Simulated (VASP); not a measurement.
Input of a VASP 6.6.1 run:

INCAR

```
PREC     = Accurate       # precision mode
ENCUT    = 520            # plane-wave cutoff, eV
EDIFF    = 1E-6           # SCF threshold, eV
ISMEAR   = 0              # smearing method
SIGMA    = 0.1            # smearing width, eV
LREAL    = False          # projectors in reciprocal space
LASPH    = True           # aspherical terms in the spheres
NELM     = 120            # most SCF steps
ALGO     = Normal         # electronic algorithm
ISIF     = 2              # what is computed and relaxed
LWAVE    = False          # write WAVECAR
LCHARG   = True           # write CHGCAR
GGA      = PS             # functional
LELF     = True           # ELF
LVHAR    = True         
NBANDS   = 90             # bands
GGA_COMPAT= False        
NELMDL   = -8
```

The input KPOINTS:

```
Automatic mesh
0
Gamma
  3 3 1
```

File POSCAR:

```
Ti6N
1.0
    5.9000000000      0.0000000000      0.0000000000
    2.9500000000      5.1095500000      0.0000000000
    0.0000000000      0.0000000000     15.6846000000
Ti N
12 2
Direct
    0.0000000000      0.0000000000      0.0637568060
    0.5000000000      0.0000000000      0.0637568060
    0.0000000000      0.5000000000      0.0637568060
    0.5000000000      0.5000000000      0.0637568060
   -0.1589062116      0.3307815757      0.1934737896
    0.3358738126      0.3390157646      0.2005364498
   -0.1790165659      0.8408317758      0.1983682721
    0.3357431585      0.8276560558      0.2005612512
    0.0085054153     -0.0140918476      0.3402359002
    0.4699319346      0.0185415545      0.3517847443
    0.0090711221      0.5129492812      0.3401751399
    0.5326114997      0.4874176787      0.3472140188
    0.1328823265      0.1874028046      0.4119186973
   -0.1317909186      0.3202452271      0.4093295334
```

Potentials or basis: VASP PAW PBE potentials, release 64 (Ti_sv, N).

Command:

```bash
$ cat potpaw_PBE.64/Ti_sv/POTCAR potpaw_PBE.64/N/POTCAR > POTCAR
$ mpirun -np 1 vasp_std > vasp.out
```

Problem. Estimate the band gap on the k mesh.

Solution. Zero (bands 77 and 78 overlap by 0.78 eV).

Problem. Estimate the largest force.

Solution. 0.306 eV/Å.

Forces on the atoms (eV/Å):
```
Ti   0.081 -0.171 -0.091
Ti  -0.118  0.079  0.271
Ti   0.205  0.039 -0.095
Ti  -0.068  0.056 -0.045
Ti   0.001 -0.003 -0.001
Ti  -0.004 -0.001 -0.002
Ti   0.006 -0.007 -0.008
Ti  -0.002  0.002 -0.006
Ti  -0.046 -0.053 -0.052
Ti   0.005 -0.011 -0.012
Ti   0.018  0.055 -0.046
Ti  -0.034  0.018 -0.010
N    0.141 -0.084  0.049
N   -0.184  0.082  0.049
```

Caveat: the k points lie up to 0.41 Å⁻¹ apart, too coarse for converged energies and pressures of a metal; there is no dipole correction, which matters where the two faces differ; the PAW data sets were made with another functional, which shifts forces and pressure a little.

The PBEsol single point behind this (14 atoms in its input) needed 18 min of wall time on one MPI rank of virtual AMD Turin. The host was shared, so the time is rough.
